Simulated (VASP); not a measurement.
# YbRu3 (Pm-3m) in VASP: single point with PBEsol

Aim: the single point of YbRu3 with PBEsol.

All numbers are computed with VASP 6.6.1; they aren't measurements. Logs are shortened: lines on timing, memory, paths and dates and some standing lists are left out, and cuts for length are marked.

## 1. The cell of the first run

It takes space group Pm-3m (No. 221, cubic). The conventional cell has a = 4.001 Å, b = 4.001 Å, c = 4.001 Å, α = 90.00°, β = 90.00°, γ = 90.00°. Yb (site symmetry m-3m) has 12 Ru at 2.83 Å within 3.7 Å. Ru (site symmetry 4/mmm) has 4 Yb at 2.83 Å and 8 Ru at 2.83 Å within 3.7 Å.

## 2. Single point, PBEsol

The input, INCAR:

```
SYSTEM = YbRu3
  PREC = Accurate
  ENCUT = 690
  EDIFF = 1E-6
  ISMEAR = 0
  SIGMA = 0.05
  LREAL = .FALSE.
  LASPH = .TRUE.
  NELM = 300
  ALGO = All
  ISIF = 2
  LWAVE = .FALSE.
  LCHARG = .TRUE.
  GGA = PS
  LVHAR = .TRUE.
  NBANDS = 41
  GGA_COMPAT = .FALSE.
  LMAXMIX = 6
  ISEARCH = 1
  KPAR = 4
```

The input, KPOINTS:

```
regular mesh
0
G
  8 8 8
  0 0 0
```

The input, POSCAR:

```
YbRu3
1.0
    4.0014744057      0.0000000000      0.0000000000
    0.0000000000      4.0014744057      0.0000000000
    0.0000000000      0.0000000000      4.0014744057
Yb Ru
1 3
Direct
    0.0000000000      0.0000000000      0.0000000000
    0.0000000000      0.5000000000      0.5000000000
    0.5000000000      0.5000000000      0.0000000000
    0.5000000000      0.0000000000      0.5000000000
```

Potentials or basis: VASP PAW PBE potentials, release 64 (Yb, Ru_pv).

Launch:

```console
> cat potpaw_PBE.64/Yb/POTCAR potpaw_PBE.64/Ru_pv/POTCAR > POTCAR
> mpirun -np 4 vasp_std > vasp.out
```

OUTCAR:

```text
SYSTEM = YbRu3
   PREC = Accurate
   ENCUT = 690
   EDIFF = 1E-6
   ISMEAR = 0
   LREAL = .FALSE.
   LASPH = .TRUE.
   NELM = 300
   ISIF = 2
   GGA = PS

 ion  position               nearest neighbor table
   1  0.000  0.000  0.000-   2 2.83   3 2.83   4 2.83   2 2.83   4 2.83   2 2.83   3 2.83   2 2.83
                             3 2.83   4 2.83   4 2.83   3 2.83
   2  0.000  0.500  0.500-   1 2.83   3 2.83   4 2.83   1 2.83   3 2.83   1 2.83   4 2.83   1 2.83
                             3 2.83   4 2.83   3 2.83   4 2.83
   3  0.500  0.500  0.000-   1 2.83   2 2.83   4 2.83   2 2.83   4 2.83   1 2.83   4 2.83   4 2.83
                             1 2.83   2 2.83   2 2.83   1 2.83
   4  0.500  0.000  0.500-   1 2.83   2 2.83   3 2.83   1 2.83   3 2.83   2 2.83   3 2.83   3 2.83
                             1 2.83   2 2.83   1 2.83   2 2.83

  LATTYP: Found a simple cubic cell.
 ALAT       =     4.0014744057

  Lattice vectors:

 A1 = (   4.0014744057,   0.0000000000,   0.0000000000)
 A2 = (   0.0000000000,   4.0014744057,   0.0000000000)
 A3 = (   0.0000000000,   0.0000000000,   4.0014744057)

Analysis of symmetry for initial positions (statically):
=====================================================================
 Subroutine PRICEL returns:
 Original cell was already a primitive cell.

 Routine SETGRP: Setting up the symmetry group for a
 simple cubic supercell.

 Subroutine GETGRP returns: Found 48 space group operations
 (whereof 48 operations were pure point group operations)
 out of a pool of 48 trial point group operations.

The static configuration has the point symmetry O_h .

Analysis of symmetry for dynamics (positions and initial velocities):
=====================================================================
 Subroutine PRICEL returns:
 Original cell was already a primitive cell.

 Routine SETGRP: Setting up the symmetry group for a
 simple cubic supercell.

 Subroutine GETGRP returns: Found 48 space group operations
 (whereof 48 operations were pure point group operations)
 out of a pool of 48 trial point group operations.

The dynamic configuration has the point symmetry O_h .

 Subroutine INISYM returns: Found 48 space group operations
 (whereof 48 operations are pure point group operations),
 and found     1 'primitive' translations

----------------------------------------------------------------------------------------

                                     Primitive cell

[... 94 lines left out ...]
   EDIFF  = 0.1E-05   stopping-criterion for ELM
   LREAL  =      F    real-space projection
   EDIFFG = 0.1E-04   stopping-criterion for IOM
   NSW    =      0    number of steps for IOM
   IBRION =     -1    ionic relax: 0-MD 1-quasi-New 2-CG
   NFREE  =      0    steps in history (QN), initial steepest desc. (CG)
   ISIF   =      2    stress and relaxation
   ISYM   =      2    0-nonsym 1-usesym 2-fastsym
   POTIM  = 0.5000    time-step for ionic-motion
   TEBEG  =    0.0;   TEEND  =   0.0 temperature during run
   PSTRESS=    0.0 pullay stress
   NELECT =      66.0000    total number of electrons
   NUPDOWN=      -1.0000    fix difference up-down
   EMIN   =  10.00;   EMAX   =-10.00  energy-range for DOS
   EFERMI =   0.00;   METHOD = LEGACY
   ISMEAR =     0;   SIGMA  =   0.05  broadening in eV -4-tet -1-fermi 0-gaus
   EFERMI_NEDOS =   21; number of points for ismear=-14 and -15
   IALGO  =     58    algorithm
   IMIX   =      4    mixing-type and parameters
     AMIX     =   0.40;   BMIX     =  1.00
     AMIX_MAG =   1.60;   BMIX_MAG =  1.00
  volume/ion in A,a.u.               =      16.02       108.09
  Fermi-wavevector in a.u.,A,eV,Ry     =   1.653368  3.124412 37.193220  2.733625
  Thomas-Fermi vector in A             =   2.741818
   LORBIT       =      0    0 simple, 1 ext, 2 COOP (PROOUT), +10 PAW based schemes
   GGA     = PS    functional components
   LHFCALC =     F    Hartree Fock is set to
   AEXX    =    0.0000 exact exchange contribution
   IVDW    =     0    specifies the selected vdW correction
   LEPSILON=     F    determine dielectric tensor
   LRPA    =     F    only Hartree local field effects (RPA)
 non-spin polarized calculation
 Gauss-broadening in eV      SIGMA  =   0.05
  energy-cutoff  :      690.00
  volume of cell :       64.07
 maximum number of plane-waves:      2666
 NGX is ok and might be reduce to    36

 number of electron      65.9999984 magnetization

 Free energy of the ion-electron system (eV)
  ---------------------------------------------------
  ext. energy  EPLUGINS =         0.00000000
  ---------------------------------------------------
  free energy    TOTEN  =       -33.01841515 eV

  energy without entropy =      -33.00508559  energy(sigma->0) =      -33.01175037

 E-fermi :   8.3462     XC(G=0): -13.4261

 val. band max:        8.3457389814   @ k =   0.5000   0.1250   0.1250
 cond. band min:       8.3532538773   @ k =   0.5000   0.5000   0.2500
 fundamental gap:      0.0075148960
 Fermi energy:         8.3462240648

 k-point     1 :       0.0000    0.0000    0.0000
  band No.  band energies     occupation
      1     -42.5299      2.00000
      2     -34.0885      2.00000
      3     -34.0885      2.00000
      4     -34.0885      2.00000
      5     -33.7889      2.00000
      6     -33.7889      2.00000
[... 1045 lines left out ...]
     40      13.1105      0.00000
     41      13.5279      0.00000

 [... further k-points ...]

------------------------ aborting loop because EDIFF is reached ----------------------------------------

  FORCE on cell =-STRESS in cart. coord.  units (eV):
  Direction    XX          YY          ZZ          XY          YZ          ZX
  --------------------------------------------------------------------------------------
  -------------------------------------------------------------------------------------
  Total       -3.1303073     -3.1303073     -3.1303073     -0.0000000      0.0000000     -0.0000000
  in kB      -78.2775876    -78.2775876    -78.2775876     -0.0000000      0.0000000     -0.0000000
  external PRESSURE =     -78.2775876 kB  Pullay stress =       0.0000000 kB

 VOLUME and BASIS-vectors are now :
 -----------------------------------------------------------------------------
  energy-cutoff  :      690.00
  volume of cell :       64.07
      direct lattice vectors                 reciprocal lattice vectors
     4.001474406  0.000000000  0.000000000     0.249907884  0.000000000  0.000000000
     0.000000000  4.001474406  0.000000000     0.000000000  0.249907884  0.000000000
     0.000000000  0.000000000  4.001474406     0.000000000  0.000000000  0.249907884

 POSITION                                       TOTAL-FORCE (eV/Angst)
 -----------------------------------------------------------------------------------
      0.00000      0.00000      0.00000         0.000000      0.000000      0.000000
      0.00000      2.00074      2.00074         0.000000      0.000000      0.000000
      2.00074      2.00074      0.00000         0.000000      0.000000      0.000000
      2.00074      0.00000      2.00074         0.000000      0.000000      0.000000
 -----------------------------------------------------------------------------------
    total drift:                                0.000000      0.000000      0.000000

  FREE ENERGIE OF THE ION-ELECTRON SYSTEM (eV)
  ---------------------------------------------------
  free  energy   TOTEN  =       -33.0184151501 eV

  energy  without entropy=      -33.0050860228  energy(sigma->0) =      -33.01175059
```

stdout:

```text
POSCAR found type information on POSCAR YbRu
 POSCAR found :  2 types and       4 ions
 scaLAPACK will be used
 -----------------------------------------------------------------------------
|                                                                             |
[... 101 lines left out ...]
 gam= 0.000 trial= 0.185  step=  0.0883 mean=  0.1855
 gam= 0.653 g(H,U,f)=  0.424E-04 0.173E-04 0.102E-05 ort(H,U,f) = 0.219E-04-0.175E-04-0.906E-06
 gam= 0.653 trial= 0.176  step=  0.2201 mean=  0.1757
 gam= 0.809 g(H,U,f)=  0.461E-04 0.281E-05 0.145E-06 ort(H,U,f) =-0.117E-05-0.151E-05-0.439E-07
 gam= 0.809 trial= 0.180  step=  0.4803 mean=  0.1802
 gam= 1.048 g(H,U,f)=  0.424E-04 0.848E-05 0.603E-06 ort(H,U,f)
```

Run time: 98 s. Hardware: 4 MPI ranks of Intel Xeon Platinum 8488C (Sapphire Rapids), shared host; peak memory 0.41 GiB.

Results:

| Quantity | Value |
| --- | --- |
| Free energy | -33.0184 eV |
| Pressure | -7.8 GPa |
| Band gap on the k mesh | zero (bands 33 and 34 overlap by 1.91 eV) |

Caveat: the cell stands under tension; the PAW data sets were made with another functional, which shifts forces and pressure a little; spin-orbit coupling is left out, which moves the levels of the heavy elements.
